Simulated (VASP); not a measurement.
Here is a VASP 6.6.1 calculation.

Contents of INCAR:

```
ALGO = Normal
DIPOL = 0.5 0.5 0.297
EDIFF = 1E-6
ENCUT = 520
IDIPOL = 3
ISIF = 2
ISMEAR = -1
LASPH = True
LCHARG = False
LDIPOL = True
LREAL = False
LWAVE = False
NBANDS = 20
NELM = 60
PREC = Accurate
SIGMA = 0.02
```

The input KPOINTS:

```
k-points
0
Gamma
  12 12 1
```

File POSCAR:

```
SnTeSe
1.0
    3.9915431351      0.0000000000      0.0000000000
   -1.9957715675      3.4567777553      0.0000000000
    0.0000000000      0.0000000000     30.3372957568
Sn Se Te
1 1 1
Direct
    0.0000000000      0.0000000000      0.2992540689
    0.3333333333      0.6666666667      0.3499058167
    0.6666666667      0.3333333333      0.2408337453
```

Potentials or basis: VASP PAW LDA potentials, release 64 (Sn_d, Se, Te).

Run with:

```sh
$ cat potpaw_LDA.64/Sn_d/POTCAR potpaw_LDA.64/Se/POTCAR potpaw_LDA.64/Te/POTCAR > POTCAR
$ mpirun -np 1 vasp_std > vasp.out
```

(1) What does it give for the largest force?

(2) What does it give for the band gap on the k mesh?

Results:

(1) 0.157 eV/Å.

(2) zero (bands 13 and 14 overlap by 0.10 eV).

Caveat: spin-orbit coupling is left out, which moves the levels of the heavy elements.

The LDA single point behind this (3 atoms in its input) took 2.9 min of wall time on one MPI rank of Intel Xeon 6975P-C (Granite Rapids). The host was shared with other jobs, which can slow a run.
